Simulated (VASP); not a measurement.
Si3BTe2, 6 atoms in the cell. Symmetry: P-4m2, No. 115, tetragonal system. Conventional cell: a = 3.353 Å, b = 3.353 Å, c = 10.257 Å, α = 90.00°, β = 90.00°, γ = 90.00°. Within 3.1 Å of Si (site symmetry -4m2) lie 4 B at 2.37 Å and 4 Si at 2.39 Å. Within 3.2 Å of Si (site symmetry 2mm) lie 2 Si at 2.39 Å and 2 B at 2.39 Å and 4 Te at 2.90 Å. B (site symmetry -4m2) has 8 Si at 2.37 to 2.39 Å within 3.1 Å. Within 3.8 Å of Te (site symmetry 2mm) lie 6 Si at 2.90 to 3.77 Å and 4 Te at 3.35 Å and 2 B at 3.77 Å. The cell was generated, and may not be a known phase.

```yaml
Program: VASP 6.6.1
Task: relaxation of cell and atoms
Functional: PBE
Potentials_or_basis: VASP PAW PBE potentials, release 64 (Si, B, Te)
Cutoff: 600 eV
k_mesh: 12 × 12 × 4
Occupations: gaussian, width 0.1 eV
Spin: no spin polarisation
Dipole_correction: no
Further_INCAR_settings: ALGO = Normal; EDIFF = 1e-07; IBRION = 2; EDIFFG = -0.01; NSW = 100; ISIF = 3
```

Potentials or basis: VASP PAW PBE potentials, release 64 (Si, B, Te).

Run with:

```console
$ cat potpaw_PBE.64/Si/POTCAR potpaw_PBE.64/B/POTCAR potpaw_PBE.64/Te/POTCAR > POTCAR
$ mpirun -np 1 vasp_std > vasp.out
```

Hardware: 1 thread of Intel(R) Xeon(R) 6975P-C (Granite Rapids), with other jobs on the host.

**Question.** How long does it take, and how much memory?

**Answer.** It took 13 min on 1 thread of Intel(R) Xeon(R) 6975P-C (Granite Rapids), on a shared host, peak memory 0.41 GiB. Counts: scf iterations 130, k points 84, ion steps 19.
